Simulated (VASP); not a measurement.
Input of a VASP 6.6.1 run:

File POSCAR:

```
BeSnSb2
1.0
    8.6527894354      0.0000000000      0.0000000000
    0.0000000000      8.6527894354      0.0000000000
    0.0000000000      0.0000000000      6.0624185569
Be Sb Sn
4 8 4
Direct
    0.0189736502      0.0098903366     -0.0842803899
    0.0272750194      0.5536999410     -0.0351130490
    0.4898656129     -0.0078555015      0.0285191460
    0.4955490980      0.5157358830      0.0017342913
    0.0184597119      0.2430462472      0.1834304230
    0.2488884095     -0.0100840314      0.7738983965
    0.0060140144      0.7696066164      0.1933489067
    0.2554241053      0.4852471023      0.7866416605
    0.4876544184      0.2680365699      0.1906318393
    0.7526324370      0.0056953888      0.8013466827
    0.5079254537      0.7414301536      0.2269021822
    0.7570111406      0.4945265376      0.8196228870
    0.2265197847      0.2588185020      0.5049116902
    0.2591291533      0.7523986396      0.4985127588
    0.7542808072      0.2464133695      0.5085222954
    0.7494034205      0.7519394813      0.5055988746
```

File INCAR.step1:

```
SYSTEM = BeSnSb2
  PREC = Accurate
  ENCUT = 520
  ISMEAR = -1
  SIGMA = 0.146
  LREAL = Auto
  LASPH = .TRUE.
  NELM = 60
  NBANDS = 66
  GGA = PE
  ALGO = Normal
  EDIFF = 1E-4
  LWAVE = .TRUE.
  LCHARG = .FALSE.
```

INCAR.step2

```
SYSTEM = BeSnSb2
  PREC = Accurate
  ENCUT = 520
  EDIFF = 1E-7
  ISMEAR = -1
  SIGMA = 0.146
  LREAL = Auto
  LASPH = .TRUE.
  NELM = 60
  ALGO = Normal
  ISIF = 2
  LWAVE = .FALSE.
  LCHARG = .FALSE.
  METAGGA = R2SCAN
  LMIXTAU = .TRUE.
  NBANDS = 66
  ISTART = 1
```

KPOINTS

```
Automatic mesh
0
G
  2 2 2
  0 0 0
```

Potentials or basis: VASP PAW PBE potentials, release 64 (Be, Sb, Sn_d).

Run with:

```bash
$ cat potpaw_PBE.64/Be/POTCAR potpaw_PBE.64/Sb/POTCAR potpaw_PBE.64/Sn_d/POTCAR > POTCAR
$ cp INCAR.step1 INCAR
$ mpirun -np 1 vasp_std > vasp.out
$ cp INCAR.step2 INCAR
$ mpirun -np 1 vasp_std > vasp.out
```

Task: Predict the band gap on the k mesh.

Result: Zero (bands 52 and 53 overlap by 0.15 eV).

Task: Predict the largest force.

Result: 2.712 eV/Å.

Task: What does it give for the pressure?

Result: 1.7 GPa.

Forces in eV/Å, atoms in the order of the input:
```
Be  -1.885 -0.062  1.949
Be  -1.057 -1.207  0.305
Be   0.158  0.527 -0.357
Be   0.329 -0.506 -0.221
Sb  -1.513  0.585 -0.512
Sb   2.274  0.898  0.405
Sb   0.004  0.564  0.520
Sb   0.414  1.866  0.783
Sb   0.207 -0.918  1.038
Sb  -0.511 -0.608  0.334
Sb  -0.386  0.696 -1.199
Sb   0.350  0.482 -0.454
Sn   1.481 -1.429 -1.026
Sn  -0.814 -1.199 -0.683
Sn  -0.196  0.648 -1.387
Sn   1.145 -0.337  0.506
```

Caveat: the k points lie up to 0.52 Å⁻¹ apart; the atoms stand as in a frame of molecular dynamics; semilocal functionals underestimate gaps, and a narrow one can read as zero; the PAW data sets were made with another functional, which shifts forces and pressure a little; spin-orbit coupling is left out, which moves the levels of the heavy elements.

Cost: the r2SCAN single point behind this (16 atoms in its input) took 42 min of wall time on one MPI rank of Intel Xeon 8259CL. The host was shared, so the time is rough.
